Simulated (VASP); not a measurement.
# MnO2 (R3m) in VASP: single point with PBE

Aim: the single point of MnO2 with PBE.

All numbers are computed with VASP 6.6.1; they aren't measurements. Logs are shortened: lines on timing, memory, paths and dates and some standing lists are left out, and cuts for length are marked.

## (1) The cell of the first run

It takes space group R3m (No. 160, trigonal). The conventional cell has a = 2.857 Å, b = 2.857 Å, c = 13.752 Å, α = 90.00°, β = 90.00°, γ = 120.00°. Mn (site symmetry 3m) has 6 O at 1.88 to 1.93 Å within 2.5 Å. Within 2.6 Å of O (site symmetry 3m) lie 3 Mn at 1.93 Å and 3 O at 2.51 Å. O (site symmetry 3m) has 3 Mn at 1.88 Å and 3 O at 2.51 Å within 2.6 Å.

## (2) Single point, PBE, collinear spin, ferromagnetic start

File INCAR:

```
  ALGO = Normal
  EDIFF = 1E-6
  ENCUT = 700
  GGA = PE
  GGA_COMPAT = F
  ISIF = 2
  ISMEAR = 0
  ISPIN = 2
  LASPH = T
  LCHARG = T
  LELF = T
  LMAXMIX = 4
  LORBIT = 11
  LREAL = F
  LVHAR = T
  LWAVE = F
  MAGMOM = 2.49 0.05 0.05
  NBANDS = 24
  NELM = 200
  PREC = Accurate
  SIGMA = 0.05
```

File KPOINTS:

```
k-points
0
Gamma
  12 12 12
```

File POSCAR:

```
MnO2
1.0
   -1.4284348394      2.4741217171      0.0000000000
   -2.8568696788      0.0000000000      0.0000000000
   -1.4284348394      0.8247072390      4.5839315268
Mn O
1 2
Direct
   -0.0036358891     -0.0036358891      0.0109076673
    0.7356355100      0.7356355100      0.7930934700
    0.2643644900      0.2643644900      0.2069065300
```

Potentials or basis: VASP PAW PBE potentials, release 64 (Mn_sv, O).

Started as:

```console
$ cat potpaw_PBE.64/Mn_sv/POTCAR potpaw_PBE.64/O/POTCAR > POTCAR
$ mpirun -np 1 vasp_std > vasp.out
```

OUTCAR:

```text
EDIFF = 1E-6
   ENCUT = 700
   GGA = PE
   ISIF = 2
   ISMEAR = 0
   ISPIN = 2
   LASPH = T
   LORBIT = 11
   LREAL = F
   NELM = 200
   PREC = Accurate

 ion  position               nearest neighbor table
   1  0.996  0.996  0.011-   3 1.88   3 1.88   3 1.88   2 1.93   2 1.93   2 1.93
   2  0.736  0.736  0.793-   1 1.93   1 1.93   1 1.93
   3  0.264  0.264  0.207-   1 1.88   1 1.88   1 1.88

  LATTYP: Found a trigonal (rhomboedric) cell.
 ALAT       =     4.8716523237
 COS(alpha) =     0.8280515398

  Lattice vectors:

 A1 = (   0.0000000000,  -1.6494144781,   4.5839315268)
 A2 = (   1.4284348394,   0.8247072390,   4.5839315268)
 A3 = (  -1.4284348394,   0.8247072390,   4.5839315268)

Analysis of symmetry for initial positions (statically):
=====================================================================
 Subroutine PRICEL returns:
 Original cell was already a primitive cell.

 Routine SETGRP: Setting up the symmetry group for a
 trigonal (rhombohedral) supercell.

 Subroutine GETGRP returns: Found  6 space group operations
 (whereof  6 operations were pure point group operations)
 out of a pool of 12 trial point group operations.

The static configuration has the point symmetry C_3v.

Analysis of symmetry for dynamics (positions and initial velocities):
=====================================================================
 Subroutine PRICEL returns:
 Original cell was already a primitive cell.

 Routine SETGRP: Setting up the symmetry group for a
 trigonal (rhombohedral) supercell.

 Subroutine GETGRP returns: Found  6 space group operations
 (whereof  6 operations were pure point group operations)
 out of a pool of 12 trial point group operations.

The dynamic configuration has the point symmetry C_3v.

Analysis of structural, dynamic, and magnetic symmetry:
=====================================================================
 Subroutine PRICEL returns:
 Original cell was already a primitive cell.

 Routine SETGRP: Setting up the symmetry group for a
 trigonal (rhombohedral) supercell.

 Subroutine GETGRP returns: Found  6 space group operations
 (whereof  6 operations were pure point group operations)
 out of a pool of 12 trial point group operations.

The overall configuration has the point symmetry C_3v.

 Subroutine INISYM returns: Found  6 space group operations
 (whereof  6 operations are pure point group operations),
 and found     1 'primitive' translations

----------------------------------------------------------------------------------------

                                     Primitive cell

  volume of cell :      32.4003

  direct lattice vectors                    reciprocal lattice vectors
    -1.428434839  2.474121717  0.000000000     0.000000000  0.404183833 -0.072717782
    -2.856869679  0.000000000  0.000000000    -0.350033468 -0.202091917 -0.072717782
    -1.428434839  0.824707239  4.583931527     0.000000000  0.000000000  0.218153346

  length of vectors
     2.856869679  2.856869679  4.871652324     0.410673163  0.410673163  0.218153346

  position of ions in fractional coordinates (direct lattice)
     0.996364111  0.996364111  0.010907667
     0.735635510  0.735635510  0.793093470
     0.264364490  0.264364490  0.206906530

  ion indices of the primitive-cell ions
   primitive index   ion index
                 1           1
                 2           2
                 3           3

----------------------------------------------------------------------------------------

 KPOINTS: k-points

Automatic generation of k-mesh.
 Grid dimensions read from file:
 generate k-points for:   12   12   12

 Generating k-lattice:

  Cartesian coordinates                     Fractional coordinates (reciprocal lattice)
     0.000000000  0.033681986 -0.006059815     0.083333333  0.000000000  0.000000000
    -0.029169456 -0.016840993 -0.006059815     0.000000000  0.083333333  0.000000000
     0.000000000  0.000000000  0.018179445     0.000000000  0.000000000  0.083333333

  Length of vectors
     0.034222764  0.034222764  0.018179445

  Shift w.r.t. Gamma in fractional coordinates (k-lattice)
     0.000000000  0.000000000  0.000000000

 Subroutine IBZKPT returns following result:
 ===========================================

 Found    189 irreducible k-points:

 Following reciprocal coordinates:
            Coordinates               Weight
  0.000000  0.000000  0.000000      1.000000
  0.083333  0.000000  0.000000      6.000000
  0.166667  0.000000  0.000000      6.000000
  0.250000  0.000000  0.000000      6.000000
  0.333333  0.000000  0.000000      6.000000
  0.416667  0.000000  0.000000      6.000000
[... 16 lines left out ...]
  0.500000  0.166667  0.000000     12.000000
 -0.416667  0.166667 -0.000000     12.000000
 [... further k-points ...]
   k-points           NKPTS =    189   k-points in BZ     NKDIM =    189   number of bands    NBANDS=     24
   number of dos      NEDOS =    301   number of ions     NIONS =      3
   total plane-waves  NPLWV =  32928
   dimension x,y,z NGX =    28 NGY =   28 NGZ =   42
   dimension x,y,z NGXF=    56 NGYF=   56 NGZF=   84
   ions per type =               1   2
   NGX,Y,Z   is equivalent  to a cutoff of  16.29, 16.29, 14.33 a.u.
   NGXF,Y,Z  is equivalent  to a cutoff of  32.59, 32.59, 28.67 a.u.
 SYSTEM =  unknown system
   PREC   = accura    normal or accurate (medium, high low for compatibility)
   ISTART =      0    job   : 0-new  1-cont  2-samecut
   ICHARG =      2    charge: 1-file 2-atom 10-const
   ISPIN  =      2    spin polarized calculation?
   LNONCOLLINEAR =      F non collinear calculations
   LSORBIT =      F    spin-orbit coupling
   LASPH  =      T    aspherical Exc in radial PAW
   ENCUT  =  700.0 eV  51.45 Ry    7.17 a.u.   6.16  6.16 10.51*2*pi/ulx,y,z
   NELM   =    200;   NELMIN=  2; NELMDL= -5     # of ELM steps
   EDIFF  = 0.1E-05   stopping-criterion for ELM
   LREAL  =      F    real-space projection
   EDIFFG = 0.1E-04   stopping-criterion for IOM
   NSW    =      0    number of steps for IOM
   IBRION =     -1    ionic relax: 0-MD 1-quasi-New 2-CG
   NFREE  =      0    steps in history (QN), initial steepest desc. (CG)
   ISIF   =      2    stress and relaxation
   ISYM   =      2    0-nonsym 1-usesym 2-fastsym
   POTIM  = 0.5000    time-step for ionic-motion
   TEBEG  =    0.0;   TEEND  =   0.0 temperature during run
   PSTRESS=    0.0 pullay stress
   NELECT =      27.0000    total number of electrons
   NUPDOWN=      -1.0000    fix difference up-down
   EMIN   =  10.00;   EMAX   =-10.00  energy-range for DOS
   EFERMI =   0.00;   METHOD = LEGACY
   ISMEAR =     0;   SIGMA  =   0.05  broadening in eV -4-tet -1-fermi 0-gaus
   EFERMI_NEDOS =   21; number of points for ismear=-14 and -15
   IALGO  =     38    algorithm
   IMIX   =      4    mixing-type and parameters
     AMIX     =   0.40;   BMIX     =  1.00
     AMIX_MAG =   1.60;   BMIX_MAG =  1.00
  volume/ion in A,a.u.               =      10.80        72.88
  Fermi-wavevector in a.u.,A,eV,Ry     =   1.540563  2.911243 32.291187  2.373335
  Thomas-Fermi vector in A             =   2.646633
   LORBIT       =     11    0 simple, 1 ext, 2 COOP (PROOUT), +10 PAW based schemes
   GGA     = PE    functional components
   LHFCALC =     F    Hartree Fock is set to
   AEXX    =    0.0000 exact exchange contribution
   IVDW    =     0    specifies the selected vdW correction
   LEPSILON=     F    determine dielectric tensor
   LRPA    =     F    only Hartree local field effects (RPA)
 spin polarized calculation
 Gauss-broadening in eV      SIGMA  =   0.05
  energy-cutoff  :      700.00
  volume of cell :       32.40
 maximum number of plane-waves:      1376
 NGX is ok and might be reduce to    28

 number of electron      26.9999999 magnetization       3.0002360

 Free energy of the ion-electron system (eV)
  ---------------------------------------------------
  ext. energy  EPLUGINS =         0.00000000
  ---------------------------------------------------
  free energy    TOTEN  =       -23.98930154 eV

  energy without entropy =      -23.98930154  energy(sigma->0) =      -23.98930154

 E-fermi :   4.6818     XC(G=0): -10.8680

 val. band max:        4.4502161591   @ k =  -0.0833  -0.1667   0.4167
 cond. band min:       5.3088355674   @ k =   0.0000   0.0000   0.0000
 fundamental gap:      0.8586194083
 Fermi energy:         4.6817595651

 spin component 1

 k-point     1 :       0.0000    0.0000    0.0000
  band No.  band energies     occupation
      1     -77.1626      1.00000
      2     -45.8032      1.00000
      3     -45.8023      1.00000
      4     -45.8023      1.00000
      5     -15.2262      1.00000
      6     -12.8489      1.00000
[... 16 lines left out ...]
     23      26.2883      0.00000
     24      27.3459      0.00000
[... 598 lines left out ...]
      2     -45.9513      1.00000
      3     -45.8651      1.00000
      4     -45.7748      1.00000
      5     -13.6950      1.00000
      6     -13.1833      1.00000
[... 16 lines left out ...]
     23      21.5129      0.00000
     24      25.0892      0.00000

 [... further k-points ...]

 spin component 2

 k-point     1 :       0.0000    0.0000    0.0000
  band No.  band energies     occupation
      1     -73.9719      1.00000
      2     -42.7402      1.00000
      3     -42.7402      1.00000
      4     -42.5641      1.00000
      5     -15.0599      1.00000
      6     -12.7387      1.00000
[... 16 lines left out ...]
     23      26.7398      0.00000
     24      28.1074      0.00000
[... 598 lines left out ...]
      2     -42.9166      1.00000
      3     -42.8138      1.00000
      4     -42.5277      1.00000
      5     -13.5295      1.00000
      6     -13.0772      1.00000
[... 16 lines left out ...]
     23      22.2563      0.00000
     24      25.6307      0.00000

 [... further k-points ...]
[... 5 lines left out ...]
  --------------------------------------------------------------------------------------
  -------------------------------------------------------------------------------------
  Total        1.0770326      1.0770326      0.7440370      0.0000000     -0.0000000     -0.0000000
  in kB       53.2586105     53.2586105     36.7921770      0.0000000     -0.0000000     -0.0000000
  external PRESSURE =      47.7697993 kB  Pullay stress =       0.0000000 kB

 VOLUME and BASIS-vectors are now :
 -----------------------------------------------------------------------------
  energy-cutoff  :      700.00
  volume of cell :       32.40
      direct lattice vectors                 reciprocal lattice vectors
    -1.428434839  2.474121717  0.000000000     0.000000000  0.404183833 -0.072717782
    -2.856869679  0.000000000  0.000000000    -0.350033468 -0.202091917 -0.072717782
    -1.428434839  0.824707239  4.583931527     0.000000000  0.000000000  0.218153346

 POSITION                                       TOTAL-FORCE (eV/Angst)
 -----------------------------------------------------------------------------------
     -4.28530      2.47412      0.05000        -0.000000      0.000000     -1.292053
     -4.28530      2.47412      3.63549         0.000000     -0.000000      0.433466
     -1.42843      0.82471      0.94845         0.000000     -0.000000      0.858587
 -----------------------------------------------------------------------------------
    total drift:                               -0.000031      0.000018      0.000485

  FREE ENERGIE OF THE ION-ELECTRON SYSTEM (eV)
  ---------------------------------------------------
  free  energy   TOTEN  =       -23.9893015433 eV

  energy  without entropy=      -23.9893015433  energy(sigma->0) =      -23.98930154

 total charge

# of ion       s       p       d       tot
------------------------------------------
    1        2.206   6.113   4.459  12.778
    2        1.579   3.402   0.000   4.981
    3        1.577   3.447   0.000   5.025
--------------------------------------------------
tot          5.363  12.962   4.459  22.783

 magnetization (x)

# of ion       s       p       d       tot
------------------------------------------
    1        0.024   0.018   2.680   2.721
    2        0.004   0.028   0.000   0.032
    3        0.003   0.055   0.000   0.058
--------------------------------------------------
tot          0.031   0.100   2.680   2.811
```

Wall time 8.3 min (1 thread of Intel Xeon Platinum 8488C (Sapphire Rapids), shared host); peak memory 0.44 GiB.

What came out:

| Property | Result |
| --- | --- |
| Free energy | -23.9893 eV |
| Pressure | 4.8 GPa |
| Largest force | 1.292 eV/Å |
| Band gap on the k mesh | 0.86 eV (least direct gap 0.93 eV) |
| Net moment | 3.00 μB per cell |
| Site moments | Mn +2.72; O +0.03, +0.06 μB |
| Valence electrons inside the program's atomic spheres | Mn 12.78; O 4.98, 5.03 |

Forces on the atoms (eV/Å):
```
Mn   0.000  0.000 -1.292
O    0.000  0.000  0.433
O    0.000  0.000  0.859
```

Levels at points of the mesh, in eV from the valence-band top:
Spin up:
```
           k point  band 12  band 13  band 14  band 15  band 16  band 17  band 18  band 19
(0.00, 0.00, 0.00)    -1.38    -1.38    -1.15    -0.31     2.94     2.94     7.16    10.38
(0.50, 0.00, 0.00)    -2.29    -1.84    -1.73    -0.95     2.07     2.74    12.08    13.34
(0.50, 0.50, 0.00)    -2.04    -1.84    -1.72    -1.09     2.30     2.83    11.13    12.39
(0.00, 0.00, 0.50)    -2.39    -1.43    -1.43    -0.07     2.97     2.97     9.24     9.54
```
Spin down:
| k point | band 10 | band 11 | band 12 | band 13 | band 14 | band 15 |
| --- | --- | --- | --- | --- | --- | --- |
| (0.00, 0.00, 0.00) | -1.31 | -1.31 | -0.97 | 0.86 | 0.86 | 2.52 |
| (0.50, 0.00, 0.00) | -3.37 | -2.69 | -2.07 | 1.27 | 1.62 | 1.93 |
| (0.50, 0.50, 0.00) | -2.79 | -2.78 | -1.79 | 1.08 | 1.63 | 1.93 |
| (0.00, 0.00, 0.50) | -2.33 | -1.37 | -1.37 | 0.86 | 0.86 | 2.56 |

Caveat: the cell stands under pressure; a cell with one magnetic atom can't hold antiferromagnetic order, which such compounds often take; forces of over 1 eV/Å act on the atoms, so gaps and moduli don't describe the material at rest. A k mesh can miss the band edges.
